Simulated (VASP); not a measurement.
Write the native input for VASP 6.6.1 that does the following.

```yaml
Task: relaxation of cell and atoms
Functional: PBE
Potentials_or_basis: VASP PAW PBE potentials, release 64 (Na_pv, Ti_sv)
Cutoff: 550 eV
k_mesh: 4 × 4 × 4
Occupations: gaussian, width 0.1 eV
Spin: no spin polarisation
Dipole_correction: no
Second_try: not_converged
Further_INCAR_settings: ALGO = All; EDIFF = 1e-07; IBRION = 2; EDIFFG = -0.04; NSW = 90; ISIF = 3
```

The structure of NaTi3 lies in POSCAR:

```
NaTi3
1.0
    3.9758424705      0.0000000000      0.0000000000
    0.0000000000      3.9758424705      0.0000000000
    0.0000000000      0.0000000000      3.9758424705
Na Ti
1 3
Direct
    0.0000000000      0.0000000000      0.0000000000
    0.0000000000      0.5000000000      0.5000000000
    0.5000000000      0.0000000000      0.5000000000
    0.5000000000      0.5000000000      0.0000000000
```

These files were run (other wordings do the same):

INCAR

```
PREC = Accurate ; ENCUT = 550
EDIFF = 1E-7 ; ISMEAR = 0
SIGMA = 0.1 ; LREAL = F
LASPH = T ; NELM = 300
ALGO = All ; ISIF = 3
LWAVE = F ; LCHARG = F
GGA = PE ; IBRION = 2
NSW = 90 ; EDIFFG = -0.04
GGA_COMPAT = F ; NELMIN = 4
ISEARCH = 1 ; KPAR = 4
```

KPOINTS

```
regular mesh
0
Gamma
  4 4 4
```

Potentials or basis: VASP PAW PBE potentials, release 64 (Na_pv, Ti_sv).

Launch:

```bash
$ cat potpaw_PBE.64/Na_pv/POTCAR potpaw_PBE.64/Ti_sv/POTCAR > POTCAR
$ mpirun -np 4 vasp_std > vasp.out
```

It gave:

```json
{
  "Relaxed volume": "18.81 Å³/atom",
  "Relaxed cell": "a = 4.221 Å, b = 4.221 Å, c = 4.221 Å, α = 90.00°, β = 90.00°, γ = 90.00°",
  "Space group after relaxing (to 0.1 Å)": "Pm-3m (No. 221)",
  "Energy gained by relaxing": "145.9 meV/atom",
  "Ionic steps": "3",
  "Pressure after relaxing": "0.1 GPa",
  "Band gap on the k mesh": "zero (an odd number of electrons rules out a gap without spin polarisation)"
}
```

Caveat: the k points lie up to 0.37 Å⁻¹ apart in the final cell, too coarse for converged energies and pressures of a metal; the volume moved by over 15 % at a fixed basis, so the end points are rough.

It took 48 s on 4 MPI ranks on Intel(R) Xeon(R) 6975P-C (Granite Rapids), on a shared host, peak memory 0.17 GiB a rank.
